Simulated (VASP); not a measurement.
# In3Cu (Pm-3m) in VASP: a series of runs

Runs on In3Cu. Level: LDA. Tasks: single point.

All numbers are computed with VASP 6.6.1; they aren't measurements. Logs are shortened: lines on timing, memory, paths and dates and some standing lists are left out, and cuts for length are marked.

### 1 The cell of the first run

It takes space group Pm-3m (No. 221, cubic). The conventional cell has a = 4.483 Å, b = 4.483 Å, c = 4.483 Å, α = 90.00°, β = 90.00°, γ = 90.00°. In (site symmetry 4/mmm) has 8 In at 3.17 Å and 4 Cu at 3.17 Å within 4.2 Å. Cu (site symmetry m-3m) has 12 In at 3.17 Å within 4.2 Å.

### 2 Single point, LDA

INCAR reads:

```
SYSTEM = In3Cu
ALGO = Normal ; EDIFF = 1E-6
ENCUT = 600 ; GGA_COMPAT = .False.
ISIF = 2 ; ISMEAR = 1
LASPH = .True. ; LCHARG = .False.
LREAL = .False. ; LWAVE = .False.
NBANDS = 33 ; NELM = 120
PREC = Accurate ; SIGMA = 0.2
```

KPOINTS reads:

```
k-points
0
Gamma
  7 7 7
  0 0 0
```

POSCAR reads:

```
In3Cu
1.0
    4.4827670000      0.0000000000      0.0000000000
    0.0000000000      4.4827670000      0.0000000000
    0.0000000000      0.0000000000      4.4827670000
In Cu
3 1
Direct
    0.0000000000      0.5000000000      0.5000000000
    0.5000000000      0.0000000000      0.5000000000
    0.5000000000      0.5000000000      0.0000000000
    0.0000000000      0.0000000000      0.0000000000
```

Potentials or basis: VASP PAW LDA potentials, release 64 (In_d, Cu).

The run is started by

```console
$ cat potpaw_LDA.64/In_d/POTCAR potpaw_LDA.64/Cu/POTCAR > POTCAR
$ mpirun -np 1 vasp_std > vasp.out
```

OUTCAR:

```text
SYSTEM = In3Cu
   EDIFF = 1E-6
   ENCUT = 600
   ISIF = 2
   ISMEAR = 1
   LASPH = .True.
   LREAL = .False.
   NELM = 120
   PREC = Accurate

 ion  position               nearest neighbor table
   1  0.000  0.500  0.500-   2 3.17   3 3.17   4 3.17   3 3.17   4 3.17   2 3.17   4 3.17   4 3.17
                             2 3.17   3 3.17   3 3.17   2 3.17
   2  0.500  0.000  0.500-   1 3.17   3 3.17   4 3.17   3 3.17   4 3.17   1 3.17   3 3.17   3 3.17
                             1 3.17   4 3.17   4 3.17   1 3.17
   3  0.500  0.500  0.000-   1 3.17   2 3.17   4 3.17   1 3.17   2 3.17   2 3.17   4 3.17   2 3.17
                             1 3.17   4 3.17   1 3.17   4 3.17
   4  0.000  0.000  0.000-   1 3.17   2 3.17   3 3.17   1 3.17   2 3.17   1 3.17   3 3.17   1 3.17
                             2 3.17   3 3.17   2 3.17   3 3.17

  LATTYP: Found a simple cubic cell.
 ALAT       =     4.4827670000

  Lattice vectors:

 A1 = (   4.4827670000,   0.0000000000,   0.0000000000)
 A2 = (   0.0000000000,   4.4827670000,   0.0000000000)
 A3 = (   0.0000000000,   0.0000000000,   4.4827670000)

Analysis of symmetry for initial positions (statically):
=====================================================================
 Subroutine PRICEL returns:
 Original cell was already a primitive cell.

 Routine SETGRP: Setting up the symmetry group for a
 simple cubic supercell.

 Subroutine GETGRP returns: Found 48 space group operations
 (whereof 48 operations were pure point group operations)
 out of a pool of 48 trial point group operations.

The static configuration has the point symmetry O_h .

Analysis of symmetry for dynamics (positions and initial velocities):
=====================================================================
 Subroutine PRICEL returns:
 Original cell was already a primitive cell.

 Routine SETGRP: Setting up the symmetry group for a
 simple cubic supercell.

 Subroutine GETGRP returns: Found 48 space group operations
 (whereof 48 operations were pure point group operations)
 out of a pool of 48 trial point group operations.

The dynamic configuration has the point symmetry O_h .

 Subroutine INISYM returns: Found 48 space group operations
 (whereof 48 operations are pure point group operations),
 and found     1 'primitive' translations

----------------------------------------------------------------------------------------

                                     Primitive cell

  volume of cell :      90.0821

  direct lattice vectors                    reciprocal lattice vectors
     4.482767000  0.000000000  0.000000000     0.223076506  0.000000000  0.000000000
     0.000000000  4.482767000  0.000000000     0.000000000  0.223076506  0.000000000
     0.000000000  0.000000000  4.482767000     0.000000000  0.000000000  0.223076506

  length of vectors
     4.482767000  4.482767000  4.482767000     0.223076506  0.223076506  0.223076506

  position of ions in fractional coordinates (direct lattice)
     0.000000000  0.500000000  0.500000000
     0.500000000  0.000000000  0.500000000
     0.500000000  0.500000000  0.000000000
     0.000000000  0.000000000  0.000000000

  ion indices of the primitive-cell ions
   primitive index   ion index
                 1           1
                 2           2
                 3           3
                 4           4

----------------------------------------------------------------------------------------

 KPOINTS: k-points

Automatic generation of k-mesh.
 Grid dimensions read from file:
 generate k-points for:    7    7    7

 Generating k-lattice:

  Cartesian coordinates                     Fractional coordinates (reciprocal lattice)
     0.031868072  0.000000000  0.000000000     0.142857143  0.000000000  0.000000000
     0.000000000  0.031868072  0.000000000     0.000000000  0.142857143  0.000000000
     0.000000000  0.000000000  0.031868072     0.000000000  0.000000000  0.142857143

  Length of vectors
     0.031868072  0.031868072  0.031868072

  Shift w.r.t. Gamma in fractional coordinates (k-lattice)
     0.000000000  0.000000000  0.000000000

 Subroutine IBZKPT returns following result:
 ===========================================

 Found     20 irreducible k-points:

 Following reciprocal coordinates:
            Coordinates               Weight
  0.000000  0.000000  0.000000      1.000000
  0.142857  0.000000  0.000000      6.000000
  0.285714  0.000000  0.000000      6.000000
  0.428571  0.000000  0.000000      6.000000
  0.142857  0.142857  0.000000     12.000000
  0.285714  0.142857  0.000000     24.000000
[... 12 lines left out ...]
  0.428571  0.428571  0.285714     24.000000
  0.428571  0.428571  0.428571      8.000000
   k-points           NKPTS =     20   k-points in BZ     NKDIM =     20   number of bands    NBANDS=     33
   number of dos      NEDOS =    301   number of ions     NIONS =      4
   total plane-waves  NPLWV =  46656
   dimension x,y,z NGX =    36 NGY =   36 NGZ =   36
   dimension x,y,z NGXF=    72 NGYF=   72 NGZF=   72
   ions per type =               3   1
   NGX,Y,Z   is equivalent  to a cutoff of  13.35, 13.35, 13.35 a.u.
   NGXF,Y,Z  is equivalent  to a cutoff of  26.70, 26.70, 26.70 a.u.
 SYSTEM =  In3Cu
   PREC   = accura    normal or accurate (medium, high low for compatibility)
   ISTART =      0    job   : 0-new  1-cont  2-samecut
   ICHARG =      2    charge: 1-file 2-atom 10-const
   ISPIN  =      1    spin polarized calculation?
   LNONCOLLINEAR =      F non collinear calculations
   LSORBIT =      F    spin-orbit coupling
   LASPH  =      T    aspherical Exc in radial PAW
   ENCUT  =  600.0 eV  44.10 Ry    6.64 a.u.   8.95  8.95  8.95*2*pi/ulx,y,z
   NELM   =    120;   NELMIN=  2; NELMDL= -5     # of ELM steps
   EDIFF  = 0.1E-05   stopping-criterion for ELM
   LREAL  =      F    real-space projection
   EDIFFG = 0.1E-04   stopping-criterion for IOM
   NSW    =      0    number of steps for IOM
   IBRION =     -1    ionic relax: 0-MD 1-quasi-New 2-CG
   NFREE  =      0    steps in history (QN), initial steepest desc. (CG)
   ISIF   =      2    stress and relaxation
   ISYM   =      2    0-nonsym 1-usesym 2-fastsym
   POTIM  = 0.5000    time-step for ionic-motion
   TEBEG  =    0.0;   TEEND  =   0.0 temperature during run
   PSTRESS=    0.0 pullay stress
   NELECT =      50.0000    total number of electrons
   NUPDOWN=      -1.0000    fix difference up-down
   EMIN   =  10.00;   EMAX   =-10.00  energy-range for DOS
   EFERMI =   0.00;   METHOD = LEGACY
   ISMEAR =     1;   SIGMA  =   0.20  broadening in eV -4-tet -1-fermi 0-gaus
   EFERMI_NEDOS =   21; number of points for ismear=-14 and -15
   IALGO  =     38    algorithm
   IMIX   =      4    mixing-type and parameters
     AMIX     =   0.40;   BMIX     =  1.00
     AMIX_MAG =   1.60;   BMIX_MAG =  1.00
  volume/ion in A,a.u.               =      22.52       151.98
  Fermi-wavevector in a.u.,A,eV,Ry     =   1.345402  2.542441 24.627987  1.810106
  Thomas-Fermi vector in A             =   2.473318
   LORBIT       =      0    0 simple, 1 ext, 2 COOP (PROOUT), +10 PAW based schemes
   GGA     = CA    functional components
   LHFCALC =     F    Hartree Fock is set to
   AEXX    =    0.0000 exact exchange contribution
   IVDW    =     0    specifies the selected vdW correction
   LEPSILON=     F    determine dielectric tensor
   LRPA    =     F    only Hartree local field effects (RPA)
 non-spin polarized calculation
 Methfessel and Paxton  Order N= 1 SIGMA  =   0.20
  energy-cutoff  :      600.00
  volume of cell :       90.08
 maximum number of plane-waves:      3031
 NGX is ok and might be reduce to    36

 number of electron      50.0000053 magnetization

 Free energy of the ion-electron system (eV)
  ---------------------------------------------------
  ext. energy  EPLUGINS =         0.00000000
  ---------------------------------------------------
  free energy    TOTEN  =       -13.47951895 eV

  energy without entropy =      -13.47815951  energy(sigma->0) =      -13.47906581

 E-fermi :   7.1709     XC(G=0): -10.9131

 val. band max:        7.1170873877   @ k =   0.2857   0.2857   0.2857
 cond. band min:       7.1755024370   @ k =   0.4286   0.1429   0.1429
 fundamental gap:      0.0584150493
 Fermi energy:         7.1709165654

 k-point     1 :       0.0000    0.0000    0.0000
  band No.  band energies     occupation
      1      -7.5962      2.00000
      2      -7.5843      2.00000
      3      -7.5843      2.00000
      4      -7.5843      2.00000
      5      -7.3554      2.00000
      6      -7.3554      2.00000
[... 25 lines left out ...]
     32      12.9036      0.00000
     33      12.9036      0.00000

 k-point     2 :       0.1429    0.0000    0.0000
  band No.  band energies     occupation
      1      -7.5785      2.00000
      2      -7.5701      2.00000
      3      -7.5535      2.00000
      4      -7.5535      2.00000
      5      -7.3501      2.00000
      6      -7.3333      2.00000
[... 25 lines left out ...]
     32      12.8719      0.00000
     33      12.8719      0.00000

 k-point     3 :       0.2857    0.0000    0.0000
  band No.  band energies     occupation
      1      -7.5647      2.00000
      2      -7.5022      2.00000
      3      -7.4655      2.00000
      4      -7.4655      2.00000
      5      -7.3369      2.00000
      6      -7.2750      2.00000
[... 25 lines left out ...]
     32      13.4292      0.00000
     33      13.4292      0.00000

 k-point     4 :       0.4286    0.0000    0.0000
  band No.  band energies     occupation
      1      -7.5530      2.00000
      2      -7.4306      2.00000
      3      -7.3372      2.00000
      4      -7.3372      2.00000
      5      -7.3183      2.00000
      6      -7.2084      2.00000
[... 529 lines left out ...]
     32      14.6622      0.00000
     33      15.5779      0.00000

 k-point    19 :       0.4286    0.4286    0.2857
  band No.  band energies     occupation
      1      -7.4512      2.00000
      2      -7.4069      2.00000
      3      -7.4018      2.00000
      4      -7.3628      2.00000
      5      -7.3514      2.00000
      6      -7.3272      2.00000
[... 25 lines left out ...]
     32      15.8899      0.00000
     33      16.2821      0.00000

 k-point    20 :       0.4286    0.4286    0.4286
  band No.  band energies     occupation
      1      -7.4594      2.00000
      2      -7.4344      2.00000
      3      -7.4344      2.00000
      4      -7.3971      2.00000
      5      -7.3533      2.00000
      6      -7.3533      2.00000
[... 25 lines left out ...]
     32      17.0260      0.00000
     33      17.1217      0.00000

------------------------ aborting loop because EDIFF is reached ----------------------------------------

  FORCE on cell =-STRESS in cart. coord.  units (eV):
  Direction    XX          YY          ZZ          XY          YZ          ZX
  --------------------------------------------------------------------------------------
  -------------------------------------------------------------------------------------
  Total       -2.5892362     -2.5892362     -2.5892362      0.0000000     -0.0000000      0.0000000
  in kB      -46.0514964    -46.0514964    -46.0514964      0.0000000     -0.0000000      0.0000000
  external PRESSURE =     -46.0514964 kB  Pullay stress =       0.0000000 kB

 VOLUME and BASIS-vectors are now :
 -----------------------------------------------------------------------------
  energy-cutoff  :      600.00
  volume of cell :       90.08
      direct lattice vectors                 reciprocal lattice vectors
     4.482767000  0.000000000  0.000000000     0.223076506  0.000000000  0.000000000
     0.000000000  4.482767000  0.000000000     0.000000000  0.223076506  0.000000000
     0.000000000  0.000000000  4.482767000     0.000000000  0.000000000  0.223076506

 POSITION                                       TOTAL-FORCE (eV/Angst)
 -----------------------------------------------------------------------------------
      0.00000      2.24138      2.24138         0.000000      0.000000      0.000000
      2.24138      0.00000      2.24138         0.000000      0.000000      0.000000
      2.24138      2.24138      0.00000         0.000000      0.000000      0.000000
      0.00000      0.00000      0.00000         0.000000      0.000000      0.000000
 -----------------------------------------------------------------------------------
    total drift:                                0.000000      0.000000      0.000000

  FREE ENERGIE OF THE ION-ELECTRON SYSTEM (eV)
  ---------------------------------------------------
  free  energy   TOTEN  =       -13.4795189515 eV

  energy  without entropy=      -13.4781595141  energy(sigma->0) =      -13.47906581
```

Wall time 2.2 min (1 thread of Intel Xeon 8481C, shared host); peak memory 0.21 GiB.

Results:

- Free energy: -13.4795 eV
- Pressure: -4.6 GPa
- Band gap on the k mesh: zero (bands 25 and 26 overlap by 3.44 eV)

Levels at points of the mesh, in eV from the Fermi level:
| k point | band 23 | band 24 | band 25 | band 26 | band 27 | band 28 |
| --- | --- | --- | --- | --- | --- | --- |
| (0.00, 0.00, 0.00) | -1.71 | -1.71 | -0.70 | -0.70 | 0.65 | 5.11 |

Caveat: the cell stands under tension; spin-orbit coupling is left out, which moves the levels of the heavy elements.

### 3 Single point, LDA

INCAR reads:

```
ALGO     = Normal         # electronic algorithm
EDIFF    = 1E-6           # SCF threshold, eV
ENCUT    = 600            # plane-wave cutoff, eV
GGA      = CA             # functional
GGA_COMPAT= False        
ISIF     = 2              # what is computed and relaxed
ISMEAR   = 1              # smearing method
LASPH    = True           # aspherical terms in the spheres
LCHARG   = False          # write CHGCAR
LREAL    = False          # projectors in reciprocal space
LWAVE    = False          # write WAVECAR
NBANDS   = 33             # bands
NELM     = 120            # most SCF steps
PREC     = Accurate       # precision mode
SIGMA    = 0.1            # smearing width, eV
```

KPOINTS reads:

```
k-points
0
Gamma
  7 7 7
```

POSCAR is that of step 2.

Potentials or basis: VASP PAW LDA potentials, release 64 (In_d, Cu).

The run is started by

```console
$ cat potpaw_LDA.64/In_d/POTCAR potpaw_LDA.64/Cu/POTCAR > POTCAR
$ mpirun -np 1 vasp_std > vasp.out
```

Wall time 1.9 min (1 thread of Intel Xeon 8481C, shared host); peak memory 0.21 GiB.

Results (log left out):

| Item | Value |
| --- | --- |
| Free energy | -13.4785 eV |
| Pressure | -4.6 GPa |
| Band gap on the k mesh | zero (bands 25 and 26 overlap by 3.44 eV) |

Levels at points of the mesh, in eV from the Fermi level:
| k point | band 21 | band 22 | band 23 | band 24 | band 25 | band 26 | band 27 | band 28 | band 29 | band 30 |
| --- | --- | --- | --- | --- | --- | --- | --- | --- | --- | --- |
| (0.00, 0.00, 0.00) | -2.38 | -1.72 | -1.72 | -1.72 | -0.70 | -0.70 | 0.65 | 5.10 | 5.10 | 5.10 |

Caveat: the cell stands under tension; spin-orbit coupling is left out, which moves the levels of the heavy elements.

The gap in the log of VASP goes by the Fermi energy; the results here count the filled bands.